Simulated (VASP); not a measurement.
Wanted: the native input for a VASP 6.6.1 run.

| Quantity | Value |
| --- | --- |
| Task | single point |
| Functional | PBEsol |
| Potentials or basis | VASP PAW PBE potentials, release 64 (I) |
| Cutoff | 520 eV |
| k mesh | 7 × 7 × 3 |
| Occupations | fermi-dirac, width 0.05 eV |
| Spin | no spin polarisation |
| Dipole correction | no |
| Further INCAR settings | ALGO = Normal; EDIFF = 1e-07; NBANDS = 22 |

The structure of I lies in POSCAR:

```
I
1.0
    2.5696056060     -2.1222618049      0.0000000000
    2.5696056060      2.1222618049      0.0000000000
    0.0000000000      0.0000000000      8.3115589501
I
4
Direct
    0.7500230232      0.2499769768      0.3749984372
    0.2500230232      0.7499769768      0.1250015628
    0.2499769768      0.7500230232      0.6250015628
    0.7499769768      0.2500230232      0.8749984372
```

The input as run:

INCAR

```
PREC = Accurate
ENCUT = 520
EDIFF = 1E-7
ISMEAR = -1
SIGMA = 0.05
LREAL = F
LASPH = T
NELM = 60
ALGO = Normal
ISIF = 2
LWAVE = F
LCHARG = F
GGA = PS
NBANDS = 22
```

KPOINTS

```
Automatic mesh
0
Gamma
  7 7 3
```

Potentials or basis: VASP PAW PBE potentials, release 64 (I).

The run is started by

```bash
$ cat potpaw_PBE.64/I/POTCAR > POTCAR
$ mpirun -np 1 vasp_std > vasp.out
```

Results of the run:

* Pressure: 30.0 GPa
* Band gap on the k mesh: zero (bands 14 and 15 overlap by 3.01 eV)

Caveat: the cell stands under pressure; the PAW data sets were made with another functional, which shifts forces and pressure a little; spin-orbit coupling is left out, which moves the levels of the heavy elements.

It took 88 s on 1 thread of AMD EPYC 7571 (shared host), peak memory 0.19 GiB.
